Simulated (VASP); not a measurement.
**Re: electric field gradients with LDA**

The system is Re.

```
CELL_PARAMETERS angstrom
2.58033 0.00000 0.00000
0.00000 2.58033 0.00000
0.00000 0.00000 2.58033
ATOMIC_POSITIONS crystal
Re 0.00000 0.00000 0.00000
```

This isn't the form of Re at room conditions, which is hcp.

```json
{
  "Program": "VASP 6.6.1",
  "Task": "electric field gradients",
  "Functional": "LDA",
  "Potentials or basis": "VASP PAW LDA potentials, release 64 (Re)",
  "Cutoff": "520 eV",
  "k mesh": "12 × 12 × 12",
  "Occupations": "fermi-dirac, width 0.08 eV",
  "Spin": "no spin polarisation",
  "Dipole correction": "no",
  "Further INCAR settings": "ALGO = Normal; EDIFF = 1e-08; NBANDS = 10"
}
```

```
Pressure                                : -12.7 GPa
Band gap on the k mesh                  : zero (an odd number of electrons rules out a gap without spin polarisation)
Largest electric field gradient by atom : under 0.05 V/Å² on every atom
```

Levels at points of the mesh, in eV from the Fermi level:
```
           k point  band 1  band 2  band 3  band 4  band 5  band 6  band 7  band 8
(0.00, 0.00, 0.00)   -9.09   -5.27   -5.27    3.47    3.47    3.47   15.32   15.32
(0.50, 0.00, 0.00)   -5.73   -4.36   -0.89   -0.11   -0.11    3.85    8.29   15.17
(0.50, 0.50, 0.00)   -6.26   -3.80    0.60    0.60    4.75    4.75    6.12   13.63
(0.50, 0.50, 0.50)   -4.70   -4.70   -4.70    6.38    6.38    8.06   11.54   11.54
```

It took 9.7 s on 1 thread of Intel Xeon 8481C, with other jobs on the host, peak memory 0.13 GiB.

Caveat: the cell stands under tension; spin-orbit coupling is left out, which moves the levels of the heavy elements.
